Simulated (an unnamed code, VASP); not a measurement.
**One calculation of MgZn2O3, two programs**

INCAR

```
PREC = Accurate
ENCUT = 520
EDIFF = 1E-6
ISMEAR = 0
SIGMA = 0.1
LREAL = F
LASPH = T
NELM = 60
ALGO = Normal
ISIF = 2
LWAVE = F
LCHARG = T
GGA = PE
LELF = T
LVHAR = T
NBANDS = 31
```

KPOINTS

```
Automatic mesh
0
Gamma
  8 8 8
```

The input POSCAR:

```
MgZn2O3
1.0
   -1.6300641800      1.6300641800      6.9157766200
    1.6300641800     -1.6300641800      6.9157766200
    1.6300641800      1.6300641800     -6.9157766200
Mg Zn O
1 2 3
Direct
    0.0000000000      0.0000000000      0.0000000000
    0.6666666700      0.6666666700      0.0000000000
    0.3333333300      0.3333333300      0.0000000000
    0.8333333300      0.8333333300      0.0000000000
    0.5000000000      0.5000000000      0.0000000000
    0.1666666700      0.1666666700      0.0000000000
```

Input for the unnamed code:

```yaml
crystal:
  lattice:
    - [-1.63006418, 1.63006418, 6.91577662]
    - [1.63006418, -1.63006418, 6.91577662]
    - [1.63006418, 1.63006418, -6.91577662]
  atoms:
    - { symbol: Mg, position: [0.0, 0.0, 0.0] }
    - { symbol: Zn, position: [0.66666667, 0.66666667, 0.0] }
    - { symbol: Zn, position: [0.33333333, 0.33333333, 0.0] }
    - { symbol: O, position: [0.83333333, 0.83333333, 0.0] }
    - { symbol: O, position: [0.5, 0.5, 0.0] }
    - { symbol: O, position: [0.16666667, 0.16666667, 0.0] }
basis:
  ecutwfc: 420
kpoints:
  mp_grid: { grid: [8, 8, 8] }
hamiltonian:
  xc: pbe
scf:
  occupations: { method: gaussian, width: 0.1 }
  lower_state_search: "off"
output:
  forces: true
  stress: true
  eigenvalues: true
```

Alike in both runs: task single point; functional PBE; k mesh 8 × 8 × 8; occupations gaussian, width 0.1 eV; no spin polarisation.

|  | VASP | unnamed code |
| --- | --- | --- |
| version | VASP 6.6.1 | unnamed code |
| potentials or method | VASP PAW PBE potentials, release 64 (Mg, Zn, O), cutoff 520 eV | scalar-relativistic, plane waves, PAW |
| valence electrons in the cell | 44 | 52 |

VASP gave:

- gap on the k mesh at the Fermi level (eV): 0.50
- least direct gap on the mesh (eV): 1.07
- pressure (GPa): -20.9
- traceless stress, the component that is largest in VASP (GPa): -0.13
- rms of the force components (eV/Å): 0.063

Problem. Which values does the unnamed code return?

Solution. gap on the k mesh at the Fermi level (eV): 0.52; least direct gap on the mesh (eV): 1.09; pressure (GPa): -20.8; traceless stress, the component that is largest in VASP (GPa): -0.13; rms of the force components (eV/Å): 0.060.

Atom by atom the forces differ by 0.009 eV/Å (rms over components). VASP's potentials hold 44 valence electrons a cell and the unnamed code's 52, so a difference there can come from the potentials and not from the codes.

Time and hardware:

- unnamed code: 12 s of wall time on 1 thread of an AMD EPYC (Zen 3), started by `dft run input.yaml --threads 1 --pin off --max-ram 2560MiB --backend cpu --events-out ev --progress --plain --runs-dir out`.

Each time is that of a single run on a shared host, so it is rough. A time includes anything else that the run computed. The unnamed code was a development build.
